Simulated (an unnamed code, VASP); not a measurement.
## Li2Se in VASP and in the unnamed code

```xyz
3
Lattice="0.0000 3.0515 3.0515 3.0515 0.0000 3.0515 3.0515 3.0515 0.0000" Properties=species:S:1:pos:R:3 pbc="T T T"
Li    1.5257    1.5257    1.5257
Li    4.5772    4.5772    4.5772
Se    0.0000    0.0000    0.0000
```

Alike in both runs: task relaxation of the atoms; functional r2SCAN; k mesh 8 × 8 × 8; occupations fermi-dirac, width 0.02 eV; no spin polarisation.

```csv
,VASP,unnamed code
version,VASP 6.6.1,unnamed code
potentials or method,"VASP PAW PBE potentials, release 64 (Li_sv, Se)",PAW plane waves
plane-wave cutoff (eV),720,500
valence electrons in the cell,12,22
```

The unnamed code gave:

- gap on the k mesh at the Fermi level, each at its own relaxed structure (eV): 3.51

Question: Estimate VASP's values.

Answer: gap on the k mesh at the Fermi level, each at its own relaxed structure (eV): 3.49.

VASP's potentials were made for PBE, not for r2SCAN. VASP's potentials hold 12 valence electrons a cell and the unnamed code's 22, so a difference there can come from the potentials and not from the codes. The unnamed code's warnings: stress scf threshold loose.

Noted on VASP's run: the relaxation stopped at its first step, so nothing moved.

Time and hardware:

- unnamed code: 3.4 s of wall time on 2 threads of an AMD EPYC 9R14 (Zen 4), started by `dft run input.yaml --threads 2 --pin off --max-ram 5632MiB --backend cpu --events-out ev --progress --plain --runs-dir out`.

Each run was timed once on a shared host, so it is rough. The unnamed code's time covers its whole relaxation. The unnamed code was a development build. These times show the scale of the cost.
